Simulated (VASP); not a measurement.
# Mo4C3 in VASP: notebook

Mo4C3 is run at these levels: PBE; tasks: single point, relaxation of cell and atoms.

Program: VASP 6.6.1. These are calculated values, not measurements. Logs are shortened: lines on timing, memory, paths and dates and some standing lists are left out, and cuts for length are marked.

### Step 1. The cell of the first run

Symmetry: I4/mmm, No. 139, tetragonal system. Conventional cell: a = 4.333 Å, b = 4.333 Å, c = 8.535 Å, α = 90.00°, β = 90.00°, γ = 90.00°. Mo (site symmetry 4mm) has 5 C at 2.06 to 2.17 Å within 2.7 Å. Mo (site symmetry mmm) has 4 C at 2.13 to 2.17 Å within 2.8 Å. C (site symmetry -4m2) has 6 Mo at 2.13 to 2.17 Å within 2.8 Å. C (site symmetry 4/mmm) has 6 Mo at 2.06 to 2.17 Å within 2.7 Å.

### Step 2. Single point, PBE

File INCAR:

```
PREC = Accurate
ENCUT = 520
EDIFF = 1E-7
ISMEAR = 0
SIGMA = 0.1
LREAL = F
LASPH = T
NELM = 100
ALGO = Normal
ISIF = 2
LWAVE = F
LCHARG = F
GGA = PE
NBANDS = 43
```

File KPOINTS:

```
regular mesh
0
Gamma
  6 6 6
```

File POSCAR:

```
Mo4C3
1.0
   -2.1663072633      2.1663072633      4.2674959598
    2.1663072633     -2.1663072633      4.2674959598
    2.1663072633      2.1663072633     -4.2674959598
Mo C
4 3
Direct
    0.7586334415      0.7586334415      0.0000000000
    0.5000000000      0.0000000000      0.5000000000
    0.2413665585      0.2413665585      0.0000000000
    0.0000000000      0.5000000000      0.5000000000
    0.7500000000      0.2500000000      0.5000000000
    0.2500000000      0.7500000000      0.5000000000
    0.0000000000      0.0000000000      0.0000000000
```

Potentials or basis: VASP PAW PBE potentials, release 64 (Mo_sv, C).

On the command line:

```bash
$ cat potpaw_PBE.64/Mo_sv/POTCAR potpaw_PBE.64/C/POTCAR > POTCAR
$ mpirun -np 1 vasp_std > vasp.out
```

OUTCAR:

```text
PREC = Accurate
   ENCUT = 520
   EDIFF = 1E-7
   ISMEAR = 0
   LREAL = F
   LASPH = T
   NELM = 100
   ISIF = 2
   GGA = PE

 ion  position               nearest neighbor table
   1  0.759  0.759  0.000-   7 2.06   6 2.17   5 2.17   5 2.17   6 2.17   2 2.99   4 2.99   4 2.99
                             2 2.99   3 3.07   3 3.07   3 3.07   3 3.07   4 3.09   4 3.09   2 3.09
   2  0.500  0.000  0.500-   5 2.13   6 2.13   7 2.17   7 2.17   3 2.99   3 2.99   1 2.99   1 2.99
                             4 3.06   4 3.06   4 3.06   4 3.06   1 3.09   3 3.09   1 3.09   3 3.09
   3  0.241  0.241  0.000-   7 2.06   6 2.17   5 2.17   5 2.17   6 2.17   4 2.99   2 2.99   4 2.99
                             2 2.99   1 3.07   1 3.07   1 3.07   1 3.07   2 3.09   4 3.09   2 3.09
   4  0.000  0.500  0.500-   5 2.13   6 2.13   7 2.17   7 2.17   3 2.99   3 2.99   1 2.99   1 2.99
                             2 3.06   2 3.06   2 3.06   2 3.06   3 3.09   1 3.09   3 3.09   1 3.09
   5  0.750  0.250  0.500-   2 2.13   4 2.13   3 2.17   1 2.17   1 2.17   3 2.17
   6  0.250  0.750  0.500-   2 2.13   4 2.13   3 2.17   1 2.17   1 2.17   3 2.17
   7  0.000  0.000  0.000-   1 2.06   3 2.06   2 2.17   4 2.17   4 2.17   2 2.17

  LATTYP: Found a body centered tetragonal cell.
 ALAT       =     4.3326145266
 C/A-ratio  =     1.9699402906

  Lattice vectors:

 A1 = (  -2.1663072633,   2.1663072633,   4.2674959598)
 A2 = (   2.1663072633,  -2.1663072633,   4.2674959598)
 A3 = (   2.1663072633,   2.1663072633,  -4.2674959598)

Analysis of symmetry for initial positions (statically):
=====================================================================
 Subroutine PRICEL returns:
 Original cell was already a primitive cell.

 Routine SETGRP: Setting up the symmetry group for a
 body centered tetragonal supercell.

 Subroutine GETGRP returns: Found 16 space group operations
 (whereof 16 operations were pure point group operations)
 out of a pool of 16 trial point group operations.

The static configuration has the point symmetry D_4h.

Analysis of symmetry for dynamics (positions and initial velocities):
=====================================================================
 Subroutine PRICEL returns:
 Original cell was already a primitive cell.

 Routine SETGRP: Setting up the symmetry group for a
 body centered tetragonal supercell.

 Subroutine GETGRP returns: Found 16 space group operations
 (whereof 16 operations were pure point group operations)
 out of a pool of 16 trial point group operations.

The dynamic configuration has the point symmetry D_4h.

 Subroutine INISYM returns: Found 16 space group operations
 (whereof 16 operations are pure point group operations),
 and found     1 'primitive' translations

----------------------------------------------------------------------------------------

                                     Primitive cell

  volume of cell :      80.1075

  direct lattice vectors                    reciprocal lattice vectors
    -2.166307263  2.166307263  4.267495960     0.000000000  0.230807517  0.117164727
     2.166307263 -2.166307263  4.267495960     0.230807517  0.000000000  0.117164727
     2.166307263  2.166307263 -4.267495960     0.230807517  0.230807517  0.000000000

  length of vectors
     5.253312868  5.253312868  5.253312868     0.258842970  0.258842970  0.326411121

  position of ions in fractional coordinates (direct lattice)
     0.758633442  0.758633442  0.000000000
     0.500000000  0.000000000  0.500000000
     0.241366558  0.241366558  0.000000000
     0.000000000  0.500000000  0.500000000
     0.750000000  0.250000000  0.500000000
     0.250000000  0.750000000  0.500000000
     0.000000000  0.000000000  0.000000000

  ion indices of the primitive-cell ions
   primitive index   ion index
                 1           1
                 2           2
                 3           3
                 4           4
                 5           5
                 6           6
                 7           7

----------------------------------------------------------------------------------------

 KPOINTS: regular mesh

Automatic generation of k-mesh.
 Grid dimensions read from file:
 generate k-points for:    6    6    6

 Generating k-lattice:

  Cartesian coordinates                     Fractional coordinates (reciprocal lattice)
     0.000000000  0.038467919  0.019527455     0.166666667  0.000000000 -0.000000000
     0.038467919  0.000000000  0.019527455     0.000000000  0.166666667 -0.000000000
     0.038467919  0.038467919  0.000000000     0.000000000  0.000000000  0.166666667

  Length of vectors
     0.043140495  0.043140495  0.054401853

  Shift w.r.t. Gamma in fractional coordinates (k-lattice)
     0.000000000  0.000000000  0.000000000

 Subroutine IBZKPT returns following result:
 ===========================================

 Found     30 irreducible k-points:

 Following reciprocal coordinates:
            Coordinates               Weight
  0.000000  0.000000  0.000000      1.000000
  0.166667  0.000000 -0.000000      8.000000
  0.333333  0.000000  0.000000      8.000000
  0.500000  0.000000  0.000000      4.000000
  0.166667  0.166667  0.000000      8.000000
  0.333333  0.166667  0.000000     16.000000
[... 16 lines left out ...]
 -0.333333 -0.333333  0.166667      8.000000
 -0.166667 -0.333333  0.166667      8.000000
 [... further k-points ...]
   k-points           NKPTS =     30   k-points in BZ     NKDIM =     30   number of bands    NBANDS=     43
   number of dos      NEDOS =    301   number of ions     NIONS =      7
   total plane-waves  NPLWV =  64000
   dimension x,y,z NGX =    40 NGY =   40 NGZ =   40
   dimension x,y,z NGXF=    80 NGYF=   80 NGZF=   80
   ions per type =               4   3
   NGX,Y,Z   is equivalent  to a cutoff of  12.66, 12.66, 12.66 a.u.
   NGXF,Y,Z  is equivalent  to a cutoff of  25.32, 25.32, 25.32 a.u.
 SYSTEM =  unknown system
   PREC   = accura    normal or accurate (medium, high low for compatibility)
   ISTART =      0    job   : 0-new  1-cont  2-samecut
   ICHARG =      2    charge: 1-file 2-atom 10-const
   ISPIN  =      1    spin polarized calculation?
   LNONCOLLINEAR =      F non collinear calculations
   LSORBIT =      F    spin-orbit coupling
   LASPH  =      T    aspherical Exc in radial PAW
   ENCUT  =  520.0 eV  38.22 Ry    6.18 a.u.   9.77  9.77  9.77*2*pi/ulx,y,z
   NELM   =    100;   NELMIN=  2; NELMDL= -5     # of ELM steps
   EDIFF  = 0.1E-06   stopping-criterion for ELM
   LREAL  =      F    real-space projection
   EDIFFG = 0.1E-05   stopping-criterion for IOM
   NSW    =      0    number of steps for IOM
   IBRION =     -1    ionic relax: 0-MD 1-quasi-New 2-CG
   NFREE  =      0    steps in history (QN), initial steepest desc. (CG)
   ISIF   =      2    stress and relaxation
   ISYM   =      2    0-nonsym 1-usesym 2-fastsym
   POTIM  = 0.5000    time-step for ionic-motion
   TEBEG  =    0.0;   TEEND  =   0.0 temperature during run
   PSTRESS=    0.0 pullay stress
   NELECT =      68.0000    total number of electrons
   NUPDOWN=      -1.0000    fix difference up-down
   EMIN   =  10.00;   EMAX   =-10.00  energy-range for DOS
   EFERMI =   0.00;   METHOD = LEGACY
   ISMEAR =     0;   SIGMA  =   0.10  broadening in eV -4-tet -1-fermi 0-gaus
   EFERMI_NEDOS =   21; number of points for ismear=-14 and -15
   IALGO  =     38    algorithm
   IMIX   =      4    mixing-type and parameters
     AMIX     =   0.40;   BMIX     =  1.00
     AMIX_MAG =   1.60;   BMIX_MAG =  1.00
  volume/ion in A,a.u.               =      11.44        77.23
  Fermi-wavevector in a.u.,A,eV,Ry     =   1.550077  2.929222 32.691263  2.402740
  Thomas-Fermi vector in A             =   2.654793
   LORBIT       =      0    0 simple, 1 ext, 2 COOP (PROOUT), +10 PAW based schemes
   GGA     = PE    functional components
   LHFCALC =     F    Hartree Fock is set to
   AEXX    =    0.0000 exact exchange contribution
   IVDW    =     0    specifies the selected vdW correction
   LEPSILON=     F    determine dielectric tensor
   LRPA    =     F    only Hartree local field effects (RPA)
 non-spin polarized calculation
 Gauss-broadening in eV      SIGMA  =   0.10
  energy-cutoff  :      520.00
  volume of cell :       80.11
 maximum number of plane-waves:      2180
   NGX = 19   NGY = 19   NGZ = 19

 number of electron      68.0000003 magnetization

 Free energy of the ion-electron system (eV)
  ---------------------------------------------------
  ext. energy  EPLUGINS =         0.00000000
  ---------------------------------------------------
  free energy    TOTEN  =       -71.34367769 eV

  energy without entropy =      -71.32683945  energy(sigma->0) =      -71.33525857

 E-fermi :  12.2806     XC(G=0): -13.3307

 val. band max:       12.2469210381   @ k =  -0.1667  -0.3333   0.1667
 cond. band min:      12.3204263019   @ k =   0.5000   0.5000   0.0000
 fundamental gap:      0.0735052638
 Fermi energy:        12.2806030754

 k-point     1 :       0.0000    0.0000    0.0000
  band No.  band energies     occupation
      1     -49.6786      2.00000
      2     -49.6074      2.00000
      3     -49.1428      2.00000
      4     -49.0926      2.00000
      5     -24.0064      2.00000
      6     -24.0064      2.00000
[... 35 lines left out ...]
     42      14.6506      0.00000
     43      14.6507      0.00000

 k-point     2 :       0.1667    0.0000   -0.0000
  band No.  band energies     occupation
      1     -49.6728      2.00000
      2     -49.6116      2.00000
      3     -49.1405      2.00000
      4     -49.0966      2.00000
      5     -24.0144      2.00000
      6     -23.9907      2.00000
[... 35 lines left out ...]
     42      14.6173      0.00000
     43      14.6833      0.00000

 k-point     3 :       0.3333    0.0000    0.0000
  band No.  band energies     occupation
      1     -49.6580      2.00000
      2     -49.6232      2.00000
      3     -49.1332      2.00000
      4     -49.1073      2.00000
      5     -23.9956      2.00000
      6     -23.9461      2.00000
[... 35 lines left out ...]
     42      14.8608      0.00000
     43      15.0718      0.00000

 k-point     4 :       0.5000    0.0000    0.0000
  band No.  band energies     occupation
      1     -49.6404      2.00000
      2     -49.6392      2.00000
      3     -49.1218      2.00000
      4     -49.1205      2.00000
      5     -23.9401      2.00000
      6     -23.9026      2.00000
[... 863 lines left out ...]
     42      14.8901      0.00000
     43      15.1179      0.00000

 k-point    23 :      -0.3333   -0.3333    0.1667
  band No.  band energies     occupation
      1     -49.6636      2.00000
      2     -49.6156      2.00000
      3     -49.1426      2.00000
      4     -49.1002      2.00000
      5     -24.0691      2.00000
      6     -23.9725      2.00000
[... 35 lines left out ...]
     42      14.8917      0.00000
     43      15.3109      0.00000

 k-point    24 :      -0.1667   -0.3333    0.1667
  band No.  band energies     occupation
      1     -49.6695      2.00000
      2     -49.6119      2.00000
      3     -49.1438      2.00000
      4     -49.0967      2.00000
      5     -24.0296      2.00000
      6     -24.0228      2.00000
[... 35 lines left out ...]
     42      14.7444      0.00000
     43      14.9746      0.00000

 [... further k-points ...]
[... 5 lines left out ...]
  --------------------------------------------------------------------------------------
  -------------------------------------------------------------------------------------
  Total       -0.2774918     -0.2774918      0.9574750      0.0000000     -0.0000000      0.0000000
  in kB       -5.5499295     -5.5499295     19.1498257      0.0000000     -0.0000000      0.0000000
  external PRESSURE =       2.6833222 kB  Pullay stress =       0.0000000 kB

 VOLUME and BASIS-vectors are now :
 -----------------------------------------------------------------------------
  energy-cutoff  :      520.00
  volume of cell :       80.11
      direct lattice vectors                 reciprocal lattice vectors
    -2.166307263  2.166307263  4.267495960     0.000000000  0.230807517  0.117164727
     2.166307263 -2.166307263  4.267495960     0.230807517  0.000000000  0.117164727
     2.166307263  2.166307263 -4.267495960     0.230807517  0.230807517  0.000000000

 POSITION                                       TOTAL-FORCE (eV/Angst)
 -----------------------------------------------------------------------------------
      0.00000      0.00000      6.47493         0.000000      0.000000     -0.169885
      0.00000      2.16631      0.00000         0.000000      0.000000     -0.000000
      0.00000      0.00000      2.06006        -0.000000     -0.000000      0.169885
      2.16631      0.00000      0.00000         0.000000      0.000000     -0.000000
      0.00000      2.16631      2.13375         0.000000      0.000000     -0.000000
      2.16631      0.00000      2.13375         0.000000      0.000000     -0.000000
      0.00000      0.00000      0.00000         0.000000      0.000000     -0.000000
 -----------------------------------------------------------------------------------
    total drift:                               -0.000000     -0.000000     -0.000000

  FREE ENERGIE OF THE ION-ELECTRON SYSTEM (eV)
  ---------------------------------------------------
  free  energy   TOTEN  =       -71.3436776866 eV

  energy  without entropy=      -71.3268394488  energy(sigma->0) =      -71.33525857
```

Run time: 63 s. Hardware: 1 thread of Intel Xeon 6975P-C (Granite Rapids), shared host; peak memory 0.27 GiB.

Results:

- Free energy: -71.3437 eV
- Pressure: 0.3 GPa
- Largest force: 0.170 eV/Å
- Band gap on the k mesh: zero (bands 34 and 35 overlap by 1.23 eV)

Forces in eV/Å, atoms in the order of the input:
```
Mo   0.000  0.000 -0.170
Mo   0.000  0.000  0.000
Mo   0.000  0.000  0.170
Mo   0.000  0.000  0.000
C    0.000  0.000  0.000
C    0.000  0.000  0.000
C    0.000  0.000  0.000
```

Stress tensor (GPa, compression positive):
```
-0.55  0.00  0.00
 0.00 -0.55  0.00
 0.00  0.00  1.91
```

Levels at points of the mesh, in eV from the Fermi level:
```tsv
k point	band 32	band 33	band 34	band 35	band 36	band 37
(0.00, 0.00, 0.00)	-1.26	-1.26	-0.65	-0.34	0.77	0.77
(0.50, 0.00, 0.00)	-0.84	-0.79	-0.71	0.59	0.72	0.95
(0.50, 0.50, 0.00)	-1.38	-0.27	0.04	0.92	1.24	1.36
(0.50, 0.50, 0.50)	-2.71	-1.63	-0.07	0.48	1.09	1.09
```

[end of part 1 of 2]
